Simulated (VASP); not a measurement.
Input of a VASP 6.6.1 run:

INCAR

```
SYSTEM = AlNi
PREC     = Accurate       ! precision mode
ENCUT    = 600            ! plane-wave cutoff, eV
EDIFF    = 1E-6           ! SCF threshold, eV
ISMEAR   = -1             ! smearing method
SIGMA    = 0.05           ! smearing width, eV
LREAL    = .False.        ! projectors in reciprocal space
LASPH    = .True.         ! aspherical terms in the spheres
NELM     = 150            ! most SCF steps
ALGO     = Normal         ! electronic algorithm
ISIF     = 3              ! what is computed and relaxed
LWAVE    = .False.        ! write WAVECAR
LCHARG   = .False.        ! write CHGCAR
ISPIN    = 2              ! spin polarisation
MAGMOM   = 1 0            ! initial moments
LORBIT   = 11             ! projections on sites
LMAXMIX  = 4              ! l up to which the mixer works
GGA      = PS             ! functional
IBRION   = 2              ! ionic algorithm
NSW      = 80             ! ionic steps
EDIFFG   = -0.005         ! ionic threshold
```

KPOINTS

```
Automatic mesh
0
Gamma
  10 10 9
  0 0 0
```

Contents of POSCAR:

```
AlNi
1.0
    1.9386940000     -1.9531901500      0.0000000000
    1.9386940000      1.9531901500      0.0000000000
    0.0000000000      0.0000000000      3.0994300413
Ni Al
1 1
Direct
    0.5000000000      0.5000000000      0.5000000000
    0.0000000000      0.0000000000      0.0000000000
```

Potentials or basis: VASP PAW PBE potentials, release 64 (Ni, Al).

The run is started by

```sh
$ cat potpaw_PBE.64/Ni/POTCAR potpaw_PBE.64/Al/POTCAR > POTCAR
$ mpirun -np 1 vasp_std > vasp.out
```

**Question.** What does it give for the relaxed volume?

**Answer.** 11.73 Å³/atom.

**Question.** What does it give for the space group after relaxing (to 0.1 Å)?

**Answer.** Pm-3m (No. 221).

**Question.** Estimate the net moment.

**Answer.** 0.00 μB per cell.

Step by step:
```csv
step,energy change (eV),largest force (eV/Å),pressure (GPa),volume (Å³)
1,0.0000,0.0000,0.78,23.47
2,-0.0167,0.0000,-0.98,23.66
3,-0.0316,0.0000,-3.73,24.03
4,-0.0408,0.0000,-1.41,23.68
5,-0.0426,0.0000,-0.20,23.50
6,-0.0427,0.0000,0.12,23.44
7,-0.0433,0.0000,0.08,23.45
8,-0.0435,0.0000,0.01,23.46
```

Caveat: the moments typed at the start vanished in this run; the PAW data sets were made with another functional, which shifts forces and pressure a little.

The PBEsol cell relaxation behind this (2 atoms in its input) took 3.1 min of wall time on one MPI rank of AMD EPYC 9R45 (Zen 5). The host was shared with other jobs, which can slow a run.
